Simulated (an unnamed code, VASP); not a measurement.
Given: the input of a run of VASP 6.6.1 on ZnO.

The input INCAR:

```
SYSTEM = ZnO
PREC = Accurate
ENCUT = 1340
EDIFF = 1E-6
ISMEAR = -1
SIGMA = 0.05
LREAL = .False.
LASPH = .True.
NELM = 120
ALGO = Normal
ISIF = 2
LWAVE = .False.
LCHARG = .True.
GGA = RP
IVDW = 12
LELF = .True.
LVHAR = .True.
NBANDS = 26
GGA_COMPAT = .False.
```

The input KPOINTS:

```
regular mesh
0
Gamma
  9 9 5
  0 0 0
```

Contents of POSCAR:

```
ZnO
1.0
    3.2053930491      0.0000000000      0.0000000000
   -1.6026965246      2.7759518096      0.0000000000
    0.0000000000      0.0000000000      5.1353529565
Zn O
2 2
Direct
    0.6666666667      0.3333333333      0.0000000000
    0.3333333333      0.6666666667      0.5000000000
    0.3333333333      0.6666666667      0.8790100000
    0.6666666667      0.3333333333      0.3790100000
```

Potentials or basis: VASP PAW PBE potentials, release 64 (Zn, O_h).

Command:

```sh
$ cat potpaw_PBE.64/Zn/POTCAR potpaw_PBE.64/O_h/POTCAR > POTCAR
$ mpirun -np 1 vasp_std > vasp.out
```

Problem. Translate it to the unnamed code. Potentials there: unnamed-code PAW.

Solution. As run (the cutoff follows the program's own potentials):

File input.yaml:

```yaml
crystal:
  lattice:
    - [3.2053930491, 0.0, 0.0]
    - [-1.6026965246, 2.7759518096, 0.0]
    - [0.0, 0.0, 5.1353529565]
  atoms:
    - { symbol: Zn, position: [0.6666666667, 0.3333333333, 0.0] }
    - { symbol: Zn, position: [0.3333333333, 0.6666666667, 0.5] }
    - { symbol: O, position: [0.3333333333, 0.6666666667, 0.87901] }
    - { symbol: O, position: [0.6666666667, 0.3333333333, 0.37901] }
hamiltonian:
  xc: rpbe
  pseudopotentials: { kind: paw }
  dispersion: d3bj
kpoints:
  mp_grid: { grid: [9, 9, 5] }
scf:
  occupations: { method: fermi_dirac, width: 0.05 }
output:
  forces: true
  stress: true
  eigenvalues: true
```

Potentials or basis: unnamed-code PAW.

Command:

```console
$ dft run input.yaml --threads 2 --pin off --max-ram 5120MiB --backend cpu --events-out ev --progress --plain --runs-dir out
```

Both were run:

|  | VASP | unnamed code | unnamed code less VASP |
| --- | --- | --- | --- |
| gap on the k mesh at the Fermi level (eV) | 0.94 | 0.96 | +0.021 |
| least direct gap on the mesh (eV) | 0.94 | 0.96 | +0.021 |
| pressure (GPa) | 1.2 | 0.0 | -1.18 |
| traceless stress, the component that is largest in VASP (GPa) | 1.06 | 1.02 | -0.035 |
| rms of the force components (eV/Å) | 0.062 | 0.060 | -0.0022 |

VASP's potentials were made for PBE, not for RPBE. Atom by atom the forces differ by 0.002 eV/Å (rms over components).

Noted on the unnamed code's run: odd divisions of the mesh miss points on the zone boundary, where band edges often lie, so the gap on the mesh can be too wide.

Cost of the runs:

- unnamed code: 2.1 s of wall time on 2 threads of an Arm Neoverse V1, started by `dft run input.yaml --threads 2 --pin off --max-ram 5120MiB --backend cpu --events-out ev --progress --plain --runs-dir out`.

Each time is that of a single run on a shared host, so it is rough. A time includes anything else that the run computed. The unnamed code was a development build.
